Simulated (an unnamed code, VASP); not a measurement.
## Hf in VASP and in the unnamed code

```
CELL_PARAMETERS angstrom
-1.77244 1.77244 1.77244
1.77244 -1.77244 1.77244
1.77244 1.77244 -1.77244
ATOMIC_POSITIONS crystal
Hf 0.00000 0.00000 0.00000
```

Alike in both runs: functional PBE; k mesh 22 × 22 × 22; occupations gaussian, width 0.1 eV; no spin polarisation.

The unnamed code relaxed the structure, and its values are those at the end. VASP's run is a single point on that final structure, the one shown.

|  | VASP | unnamed code |
| --- | --- | --- |
| version | VASP 6.6.1 | unnamed code |
| potentials or method | VASP PAW PBE potentials, release 64 (Hf_pv) | scalar-relativistic, plane waves, PAW |
| plane-wave cutoff (eV) | 520 | 420 |
| valence electrons in the cell | 10 | 26 |

|  | VASP | unnamed code | unnamed code less VASP |
| --- | --- | --- | --- |
| gap on the k mesh at the Fermi level (eV) | none | none | - |
| pressure (GPa) | -0.3 | 0.0 | +0.34 |

A gap of «none» marks a metal or a gap that the smearing closes. VASP's potentials hold 10 valence electrons a cell and the unnamed code's 26, so a difference there can come from the potentials and not from the codes.

Neither program's run includes spin-orbit coupling.

Time and hardware:

|  | VASP | unnamed code |
| --- | --- | --- |
| wall time | not given | 57 s |
| run on | 1 core | 1 thread |
| processor | Intel Xeon Platinum 8259CL (Skylake/Cascade Lake) | Arm Neoverse N1 |
| launch command | `mpirun -np 1 vasp_std > vasp.out` | `dft run input.yaml --threads 1 --pin off --max-ram 2560MiB --backend cpu --events-out ev --progress --plain --runs-dir out` |

Each run was timed once on a host shared with other jobs, which can slow it. The unnamed code's time covers its whole relaxation, of 4 steps. The unnamed code was a development build.
